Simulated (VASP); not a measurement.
# Mg3CdS4: single point with PBE

The system is Mg3CdS4.

```xyz
8
Lattice="3.7891 0.0000 0.0000 0.0000 3.7891 0.0000 0.0000 0.0000 10.7394" Properties=species:S:1:pos:R:3 pbc="T T T"
Mg    0.0000    0.0000    8.0045
Mg    0.0000    0.0000    2.7349
Mg    1.8946    1.8946    5.3697
Cd    1.8946    1.8946    0.0000
S     0.0000    0.0000    0.0000
S     1.8946    1.8946    2.7582
S     0.0000    0.0000    5.3697
S     1.8946    1.8946    7.9812
```

```
Program                : VASP 6.6.1
Task                   : single point
Functional             : PBE
Potentials or basis    : VASP PAW PBE potentials, release 64 (Mg, Cd, S)
Cutoff                 : 520 eV
k mesh                 : 8 × 8 × 4
Occupations            : gaussian, width 0.02 eV
Spin                   : no spin polarisation
Dipole correction      : no
Further INCAR settings : ALGO = Normal; EDIFF = 1e-06; NBANDS = 31
```

```yaml
Pressure: -2.1 GPa
Largest_force: 0.029 eV/Å
Band_gap_on_the_k_mesh: 1.02 eV (least direct gap 1.76 eV)
```

Forces in eV/Å, atoms in the order of the input:
```
Mg   0.000  0.000 -0.009
Mg   0.000  0.000  0.009
Mg   0.000  0.000  0.000
Cd   0.000  0.000  0.000
S    0.000  0.000  0.000
S    0.000  0.000  0.029
S    0.000  0.000  0.000
S    0.000  0.000 -0.029
```

Levels at points of the mesh, in eV from the valence-band top:
```csv
k point,band 17,band 18,band 19,band 20,band 21,band 22,band 23,band 24,band 25,band 26
"(0.00, 0.00, 0.00)",-1.26,-1.26,-0.51,-0.48,-0.48,1.28,2.42,4.03,4.13,4.41
"(0.50, 0.00, 0.00)",-0.95,-0.91,-0.91,-0.47,0.00,3.82,3.88,4.94,4.96,6.08
"(0.50, 0.50, 0.00)",-2.61,-2.02,-1.99,-1.99,-1.99,1.02,2.11,4.32,4.40,4.60
"(0.00, 0.00, 0.50)",-1.48,-0.93,-0.93,-0.61,-0.61,1.66,2.76,3.47,3.83,4.46
"(0.50, 0.00, 0.50)",-1.17,-0.98,-0.94,-0.91,0.00,4.37,4.60,4.72,4.80,5.46
"(0.50, 0.50, 0.50)",-2.40,-2.33,-2.32,-2.27,-2.27,1.63,3.05,3.08,3.29,5.18
```

Wall time 83 s on 1 thread of AMD EPYC 9R45 96-Core Processor (Zen 5) (shared host), peak memory 0.33 GiB.

A k mesh can miss the band edges.
